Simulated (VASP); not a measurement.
A run of VASP 6.6.1 is set up as follows.

File INCAR:

```
PREC = Accurate
ENCUT = 400
EDIFF = 1E-6
ISMEAR = -1
SIGMA = 0.01
LREAL = Auto
LASPH = T
NELM = 200
ALGO = Normal
ISIF = 2
LWAVE = F
LCHARG = F
ISPIN = 2
MAGMOM = 0.01 0.01 0 0 0.08 0 0 0.08 0.01 0 0 0.01 0 0 0 0.02 0.05 0 0 0.02 0.02 0.02 0.01 0.05 0.02 0 0.01 0.03 0.02 0.02 0
LORBIT = 11
NUPDOWN = 1.0
NBANDS = 166
GGA_COMPAT = F
```

The input KPOINTS:

```
Automatic mesh
0
Gamma
  1 1 1
  0.25 0.25 0.25
```

POSCAR

```
InGa15As15
1.0
   -5.6649742000      5.6649742000     -5.6649742000
    5.6649742000      5.6649742000      5.6649742000
    5.6649742000     -5.6649742000     -5.6649742000
Ga In As
15 1 15
Direct
    0.0086488800      0.0052358400      0.0076402400
   -0.0002801000      0.2460351400      0.7461007300
    0.0064048500      0.4940014300      0.5045543800
   -0.0127136100      0.7296574800      0.2356398700
    0.2470447300      0.0072180600      0.7330420100
    0.2567925400      0.4941961400      0.2542563700
    0.2578524400      0.7495092000     -0.0013397500
    0.4861976900      0.0080980000      0.4952694800
    0.4983658000      0.2460718800      0.2472144200
    0.5072606700      0.5003377000      0.0014307600
    0.4974090300      0.7419867900      0.7452696300
    0.7599977000      0.0052614600      0.2564910700
    0.7494762800      0.2441525600     -0.0027809200
    0.7539997400      0.5008119500      0.7556020700
    0.7506833100      0.7494500400      0.5056423200
    0.2682038600      0.1579357100      0.5152850300
   -0.0000366800     -0.0012884200      0.7529086200
    0.0049995000      0.4936920100      0.2528122600
    0.0102029000      0.7536042800      0.0042211000
    0.0176904500      0.2438370000      0.5030986600
    0.2553597700      0.2439547700      0.2650955800
    0.2538177100      0.4968236500      0.0010054000
    0.2518681700      0.7549983400      0.7453413800
    0.5052960100     -0.0011016300      0.2477221500
    0.5019652400      0.2482000700     -0.0015086700
    0.4994888000      0.4900955600      0.7472444200
    0.4974161000      0.7552528800      0.4997631600
    0.7507841000     -0.0061053800     -0.0014504600
    0.7513715600      0.2486468200      0.7500888500
    0.7532274000      0.4968661300      0.5017476400
    0.7555504900      0.7531934800      0.2576632200
```

Potentials or basis: VASP PAW LDA potentials, release 64 (Ga_d, In_d, As).

Run with:

```console
$ cat potpaw_LDA.64/Ga_d/POTCAR potpaw_LDA.64/In_d/POTCAR potpaw_LDA.64/As/POTCAR > POTCAR
$ mpirun -np 1 vasp_std > vasp.out
```

Predict the largest force.

0.172 eV/Å.

Estimate the pressure.

-2.9 GPa.

Stress tensor (GPa, compression positive):
```
-2.73 -0.80 -0.68
-0.80 -2.70 -0.69
-0.68 -0.69 -3.25
```

Caveat: the k points lie up to 0.78 Å⁻¹ apart; the total moment is fixed, so each spin has its own Fermi level and the state may be an excited one.

The LDA single point behind this (31 atoms in its input) took 11 min of wall time on one MPI rank of Intel Xeon 8259CL. The host was shared, so the time is rough.
